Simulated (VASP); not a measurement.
# Mg3O (P6_3/mmc) in VASP: a series of runs, part 2 of 2

VASP 6.6.1.

## Step 4: Single point, PBE

This run uses another cell than the first one, of 19.23 Å³/atom.

File INCAR:

```
SYSTEM = Mg3O
ALGO = Normal
EDIFF = 1E-6
ENCUT = 520
GGA = PE
ISIF = 2
ISMEAR = 0
LASPH = .True.
LCHARG = .False.
LREAL = .False.
LWAVE = .False.
NBANDS = 22
NELM = 60
PREC = Accurate
SIGMA = 0.1
```

File KPOINTS:

```
k-points
0
Gamma
  3 3 6
  0 0 0
```

File POSCAR:

```
Mg3O
1.0
    7.9087524766      0.0000000000      0.0000000000
   -3.9543762383      6.8491805570      0.0000000000
    0.0000000000      0.0000000000      2.8397140659
Mg O
6 2
Direct
    0.2112255554      0.4224511109      0.2500000000
    0.2112255554      0.7887744446      0.2500000000
    0.5775488891      0.7887744446      0.2500000000
    0.7887744446      0.5775488891      0.7500000000
    0.7887744446      0.2112255554      0.7500000000
    0.4224511109      0.2112255554      0.7500000000
    0.3333333333      0.6666666667      0.7500000000
    0.6666666667      0.3333333333      0.2500000000
```

Potentials or basis: VASP PAW PBE potentials, release 64 (Mg, O).

Started as:

```bash
cat potpaw_PBE.64/Mg/POTCAR potpaw_PBE.64/O/POTCAR > POTCAR
mpirun -np 1 vasp_std > vasp.out
```

OUTCAR:

```text
SYSTEM = Mg3O
   EDIFF = 1E-6
   ENCUT = 520
   GGA = PE
   ISIF = 2
   ISMEAR = 0
   LASPH = .True.
   LREAL = .False.
   NELM = 60
   PREC = Accurate

 ion  position               nearest neighbor table
   1  0.211  0.422  0.250-   7 2.19   7 2.19   2 2.90   3 2.90   5 3.22   5 3.22   6 3.22   6 3.22

   2  0.211  0.789  0.250-   7 2.19   7 2.19   3 2.90   1 2.90   4 3.22   4 3.22   6 3.22   6 3.22

   3  0.578  0.789  0.250-   7 2.19   7 2.19   2 2.90   1 2.90   5 3.22   5 3.22   4 3.22   4 3.22

   4  0.789  0.578  0.750-   8 2.19   8 2.19   5 2.90   6 2.90   2 3.22   2 3.22   3 3.22   3 3.22

   5  0.789  0.211  0.750-   8 2.19   8 2.19   6 2.90   4 2.90   1 3.22   1 3.22   3 3.22   3 3.22

   6  0.422  0.211  0.750-   8 2.19   8 2.19   5 2.90   4 2.90   2 3.22   2 3.22   1 3.22   1 3.22

   7  0.333  0.667  0.750-   2 2.19   2 2.19   3 2.19   3 2.19   1 2.19   1 2.19
   8  0.667  0.333  0.250-   5 2.19   5 2.19   6 2.19   6 2.19   4 2.19   4 2.19

  LATTYP: Found a hexagonal cell.
 ALAT       =     7.9087524766
 C/A-ratio  =     0.3590596715

  Lattice vectors:

 A1 = (   7.9087524766,   0.0000000000,   0.0000000000)
[... 185 lines left out ...]

 k-point     1 :       0.0000    0.0000    0.0000
  band No.  band energies     occupation
      1     -16.6167      2.00000
      2     -16.5887      2.00000
      3      -3.5333      2.00000
      4      -3.5333      2.00000
      5      -3.0432      2.00000
      6      -3.0432      2.00000
[... 289 lines left out ...]
     21       7.7386      0.00000
     22       7.7386      0.00000

------------------------ aborting loop because EDIFF is reached ----------------------------------------

  FORCE on cell =-STRESS in cart. coord.  units (eV):
  Direction    XX          YY          ZZ          XY          YZ          ZX
  --------------------------------------------------------------------------------------
  -------------------------------------------------------------------------------------
  Total       -0.2235374     -0.2235374     -0.2660861      0.0000000     -0.0000000      0.0000000
  in kB       -2.3283036     -2.3283036     -2.7714789      0.0000000     -0.0000000      0.0000000
  external PRESSURE =      -2.4760287 kB  Pullay stress =       0.0000000 kB

 VOLUME and BASIS-vectors are now :
 -----------------------------------------------------------------------------
  energy-cutoff  :      520.00
  volume of cell :      153.82
      direct lattice vectors                 reciprocal lattice vectors
     7.908752477  0.000000000  0.000000000     0.126442192  0.073001434  0.000000000
    -3.954376238  6.849180557  0.000000000     0.000000000  0.146002867  0.000000000
     0.000000000  0.000000000  2.839714066     0.000000000  0.000000000  0.352148131

 POSITION                                       TOTAL-FORCE (eV/Angst)
 -----------------------------------------------------------------------------------
     -0.00000      2.89344      0.70993         0.000000      0.014936     -0.000000
     -1.44858      5.40246      0.70993         0.012935     -0.007468      0.000000
      1.44858      5.40246      0.70993        -0.012935     -0.007468     -0.000000
      3.95438      3.95574      2.12979        -0.000000     -0.014936      0.000000
      5.40296      1.44672      2.12979        -0.012935      0.007468      0.000000
      2.50580      1.44672      2.12979         0.012935      0.007468     -0.000000
     -0.00000      4.56612      2.12979         0.000000      0.000000     -0.000000
      3.95438      2.28306      0.70993         0.000000      0.000000     -0.000000
 -----------------------------------------------------------------------------------
    total drift:                               -0.000000      0.000000     -0.000000

  FREE ENERGIE OF THE ION-ELECTRON SYSTEM (eV)
  ---------------------------------------------------
  free  energy   TOTEN  =       -26.0115355037 eV

  energy  without entropy=      -25.9963164810  energy(sigma->0) =      -26.00392599
```

stdout:

```text
POSCAR found type information on POSCAR MgO
 POSCAR found :  2 types and       8 ions
 scaLAPACK will be used
 LDA part: xc-table for (Slater+PW92), standard interpolation
 POSCAR, INCAR and KPOINTS ok, starting setup
 FFT: planning ... GRIDC
 FFT: planning ... GRID_SOFT
 FFT: planning ... GRID
 WAVECAR not read
 entering main loop
```

It took 23 s on 1 thread of Intel Xeon 6975P-C (Granite Rapids), shared host; peak memory 0.28 GiB.

Results:

```
Free energy            : -26.0115 eV
Pressure               : -0.2 GPa
Largest force          : 0.015 eV/Å
Band gap on the k mesh : zero (bands 12 and 13 overlap by 2.49 eV)
```

Forces on the atoms (eV/Å):
```
Mg   0.000  0.015  0.000
Mg   0.013 -0.007  0.000
Mg  -0.013 -0.007  0.000
Mg   0.000 -0.015  0.000
Mg  -0.013  0.007  0.000
Mg   0.013  0.007  0.000
O    0.000  0.000  0.000
O    0.000  0.000  0.000
```

Levels at points of the mesh, in eV from the Fermi level:
| k point | band 10 | band 11 | band 12 | band 13 | band 14 | band 15 |
| --- | --- | --- | --- | --- | --- | --- |
| (0.00, 0.00, 0.00) | -2.20 | -2.20 | -0.87 | -0.87 | 0.28 | 1.37 |
| (0.00, 0.00, 0.50) | -0.32 | 1.55 | 1.55 | 1.55 | 1.55 | 1.91 |

Caveat: the k points lie up to 0.37 Å⁻¹ apart, too coarse for converged energies and pressures of a metal.

## Step 5: Relaxation of cell and atoms, PBE

This run uses another cell than the first one, of 20.02 Å³/atom.

File INCAR:

```
SYSTEM = Mg3O
ALGO = Normal
EDIFF = 1E-7
EDIFFG = -0.04
ENCUT = 600
GGA = PE
IBRION = 2
ISIF = 3
ISMEAR = 0
LASPH = .True.
LCHARG = .False.
LREAL = .False.
LWAVE = .False.
NELM = 60
NSW = 90
PREC = Accurate
SIGMA = 0.1
```

File KPOINTS:

```
k-points
0
Gamma
  3 3 4
  0 0 0
```

File POSCAR:

```
Mg3O
1.0
    6.1825844700      0.0000000000      0.0000000000
   -3.0912922400      5.3542752100      0.0000000000
    0.0000000000      0.0000000000      4.8379384300
Mg O
6 2
Direct
    0.1666284800      0.3332569600      0.2500000000
    0.1666284800      0.8333715200      0.2500000000
    0.6667430400      0.8333715200      0.2500000000
    0.8333715200      0.6667430400      0.7500000000
    0.8333715200      0.1666284800      0.7500000000
    0.3332569600      0.1666284800      0.7500000000
    0.3333333300      0.6666666700      0.7500000000
    0.6666666700      0.3333333300      0.2500000000
```

Started as:

```bash
cat potpaw_PBE.64/Mg/POTCAR potpaw_PBE.64/O/POTCAR > POTCAR
mpirun -np 1 vasp_std > vasp.out
```

Run time: 11 min. Hardware: 1 thread of Intel Xeon 6975P-C (Granite Rapids), shared host; peak memory 0.33 GiB.

Results (log left out):

* Free energy: -25.6802 eV
* Relaxed volume: 18.73 Å³/atom
* Relaxed cell: a = 7.790 Å, b = 7.790 Å, c = 2.852 Å, α = 90.00°, β = 90.00°, γ = 120.00°
* Space group after relaxing (to 0.1 Å): P6_3/mmc (No. 194)
* Energy gained by relaxing: 814.0 meV/atom
* Ionic steps: 44
* Pressure after relaxing: 0.1 GPa
* Largest force after relaxing: 0.021 eV/Å
* Band gap on the k mesh: zero (bands 12 and 13 overlap by 2.39 eV)

Forces in eV/Å, atoms in the order of the input:
```
Mg   0.000  0.021  0.000
Mg   0.018 -0.010  0.000
Mg  -0.018 -0.010  0.000
Mg   0.000 -0.021  0.000
Mg  -0.018  0.010  0.000
Mg   0.018  0.010  0.000
O    0.000  0.000  0.000
O    0.000  0.000  0.000
```

Stress tensor (GPa, compression positive):
```
-0.02  0.00  0.00
 0.00 -0.02  0.00
 0.00  0.00  0.28
```

Step by step:
```
step  energy change (eV)  largest force (eV/Å)  pressure (GPa)  volume (Å³)
   1              0.0000                0.5559           -4.55       160.15
   3             -0.4258                0.3961            0.77       139.63
   5             -0.4734                0.1567            0.64       139.88
   7             -0.4933                0.0181           -0.03       141.88
   9             -0.5032                0.0008           -1.41       146.27
  11             -0.5113                0.0021           -1.59       146.92
  13             -0.5645                0.0266           -2.32       149.80
  15             -0.7324                0.5976           -4.34       160.37
  17             -0.7578                0.7268           -4.54       161.70
  19             -0.9767                1.4727           -5.18       167.04
  21             -1.2780                1.9437           -5.77       171.31
  23             -1.3475                2.0527           -6.00       172.74
  25             -1.3708                2.1627           -6.26       174.53
  27             -1.4575                2.1166           -6.08       173.06
  29             -2.1943                2.1454           -5.45       166.39
  31             -4.6154                2.0698            0.69       140.93
  33             -5.0071                1.8782            5.48       131.59
  35             -5.5601                1.0454            9.00       127.58
  37             -6.3505                0.0469            4.45       138.12
  39             -6.4747                0.2076           -0.03       147.73
  41             -6.4840                0.1802            0.11       147.72
  43             -6.5036                0.0846            0.10       151.02
  44             -6.5123                0.0209            0.08       149.86
```

Final structure:
```xyz
8
Lattice="7.7900 0.0000 0.0000 -3.8950 6.7464 0.0000 0.0000 0.0000 2.8516" Properties=species:S:1:pos:R:3 pbc="T T T"
Mg    0.0000    2.8379    0.7129
Mg   -1.4373    5.3274    0.7129
Mg    1.4373    5.3274    0.7129
Mg    3.8950    3.9084    2.1387
Mg    5.3323    1.4190    2.1387
Mg    2.4577    1.4190    2.1387
O     0.0000    4.4976    2.1387
O     3.8950    2.2488    0.7129
```

Levels at points of the mesh, in eV from the Fermi level:
```csv
k point,band 11,band 12,band 13,band 14,band 15,band 16
"(0.00, 0.00, 0.00)",-2.36,-0.96,-0.96,0.06,1.45,1.97
"(0.00, 0.00, 0.50)",1.34,1.34,1.34,1.34,1.74,1.74
```

Caveat: the k points lie up to 0.55 Å⁻¹ apart in the final cell, too coarse for converged energies and pressures of a metal; a cell axis changed by over 15 % at a fixed basis, so the end point is rough.

## Step 6: Summary

```tsv
task	cell	k mesh	cutoff (eV)	gap on the mesh (eV)	pressure (GPa)	largest force (eV/Å)
single point	a = 7.865, b = 7.865, c = 2.851 Å, angles 90.0, 90.0, 120.0°, 8 atoms, atomic positions A	3 × 3 × 4	520	none	0.0	0.04
single point	a = 6.183, b = 6.183, c = 4.838 Å, angles 90.0, 90.0, 120.0°, 8 atoms, atomic positions B	3 × 3 × 4	520	none	-4.5	0.56
single point	a = 7.909, b = 7.909, c = 2.840 Å, angles 90.0, 90.0, 120.0°, 8 atoms, atomic positions C	3 × 3 × 6	520	none	-0.2	0.01
relaxation of cell and atoms	relaxed from a = 6.183, b = 6.183, c = 4.838 Å, angles 90.0, 90.0, 120.0°, 8 atoms, atomic positions B	3 × 3 × 4	600	none	0.1	0.02
```

Alike in all rows: level PBE; potentials or basis VASP PAW PBE potentials, release 64 (Mg, O); no spin polarisation; smearing gaussian 0.1 eV.

Caveats: all runs use coarse meshes; semilocal functionals underestimate gaps, and a narrow one can read as zero (at least some runs); a cell axis changed by over 15 % at a fixed basis, so the end point is rough (at least some runs).

Absolute energies hang on the potentials; compare differences alone.
